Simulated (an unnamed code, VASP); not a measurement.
# Ti2Al3Ru in VASP and in the unnamed code

```
CELL_PARAMETERS angstrom
4.06207 0.00000 0.00000
-2.03103 3.51785 0.00000
0.00000 0.00000 7.56402
ATOMIC_POSITIONS crystal
Ti 0.00000 0.00000 0.72464
Ti 0.00000 0.00000 0.27536
Al 0.33333 0.66667 0.00000
Al 0.66667 0.33333 0.00000
Al 0.00000 0.00000 0.50000
Ru 0.00000 0.00000 0.00000
```

Alike in both runs: task single point; functional PBE; k mesh 6 × 6 × 2; occupations gaussian, width 0.1 eV; no spin polarisation.

```csv
,VASP,unnamed code
version,VASP 6.6.1,unnamed code
potentials or method,"VASP PAW PBE potentials, release 64 (Ti_sv, Al, Ru_pv)","scalar-relativistic, plane waves, PAW"
plane-wave cutoff (eV),550,420
valence electrons in the cell,47,49
```

The unnamed code gave:

- gap on the k mesh at the Fermi level (eV): none
- rms of the force components (eV/Å): 5.314

Q: Which values does VASP return?

A: gap on the k mesh at the Fermi level (eV): none; rms of the force components (eV/Å): 5.366.

Atom by atom the forces differ by 0.052 eV/Å (rms over components). A gap of «none» marks a metal or a gap that the smearing closes. VASP's potentials hold 47 valence electrons a cell and the unnamed code's 49, so a difference there can come from the potentials and not from the codes.

The k mesh is coarse, so the values compare programs but aren't converged.

Cost of the runs:

- unnamed code: 3.4 s of wall time on 1 thread of an Arm Neoverse V1, started by `dft run input.yaml --threads 1 --pin off --max-ram 2560MiB --backend cpu --events-out ev --progress --plain --runs-dir out`.

Each time is that of a single run on a host shared with other jobs, which can slow it. A run may also have computed things that aren't shown. The unnamed code was a development build. These times show the scale of the cost.
